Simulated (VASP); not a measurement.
Here is a VASP 6.6.1 calculation.

The input INCAR:

```
SYSTEM = Al2Cu
PREC = Accurate ; ENCUT = 600
EDIFF = 1E-7 ; ISMEAR = 0
SIGMA = 0.1 ; LREAL = .False.
LASPH = .True. ; NELM = 80
ALGO = Normal ; ISIF = 3
LWAVE = .False. ; LCHARG = .False.
GGA = PS ; IBRION = 2
NSW = 90 ; EDIFFG = -0.04
ISYM = 0
```

Contents of KPOINTS:

```
Automatic mesh
0
Gamma
  2 3 3
  0.5 0 0
```

Contents of POSCAR:

```
Al2Cu
1.0
    5.6733970000      0.2948360000     -0.0722110000
    0.2948360000      4.9472580000      0.2594010000
   -0.0722110000      0.2594010000      5.4507150000
Al Cu
6 3
Direct
    0.2106698594      0.9949453016      0.3090268473
    0.7513174081      0.8336126553      0.2177446210
    0.5234184358      0.4222648425      0.0860542676
    0.6064445592      0.0774729065      0.7566403398
    0.1322611117      0.5360895400      0.2397130102
    0.8170860386      0.2969661108      0.4268934400
    0.9262763264      0.6753960556      0.8087958561
    0.0899661822      0.1552080972      0.8022147870
    0.3860135565      0.5909300056      0.6425044886
```

Potentials or basis: VASP PAW PBE potentials, release 64 (Al, Cu).

The run is started by

```sh
$ cat potpaw_PBE.64/Al/POTCAR potpaw_PBE.64/Cu/POTCAR > POTCAR
$ mpirun -np 1 vasp_std > vasp.out
```

Problem. Predict the relaxed cell.

Solution. a = 6.128 Å, b = 4.638 Å, c = 4.842 Å, α = 80.52°, β = 86.97°, γ = 80.15°.

Problem. Estimate the space group after relaxing (to 0.1 Å).

Solution. P1 (No. 1).

Problem. Predict the band gap on the k mesh.

Solution. Zero (an odd number of electrons rules out a gap without spin polarisation).

Problem. Estimate the relaxed volume.

Solution. 14.86 Å³/atom.

Forces in eV/Å, atoms in the order of the input:
```
Al  -0.005  0.013 -0.005
Al   0.026  0.005 -0.007
Al  -0.003  0.004  0.008
Al  -0.007 -0.002 -0.003
Al  -0.002 -0.007  0.001
Al  -0.005  0.014  0.008
Cu   0.005 -0.011 -0.009
Cu  -0.012  0.011  0.001
Cu   0.003 -0.027  0.006
```

Caveat: the k points lie up to 0.52 Å⁻¹ apart in the final cell, too coarse for converged energies and pressures of a metal; the PAW data sets were made with another functional, which shifts forces and pressure a little.

The PBEsol cell relaxation behind this (9 atoms in its input) took 28 min on one MPI rank of AMD EPYC 9R45 (Zen 5). The host was shared with other jobs.
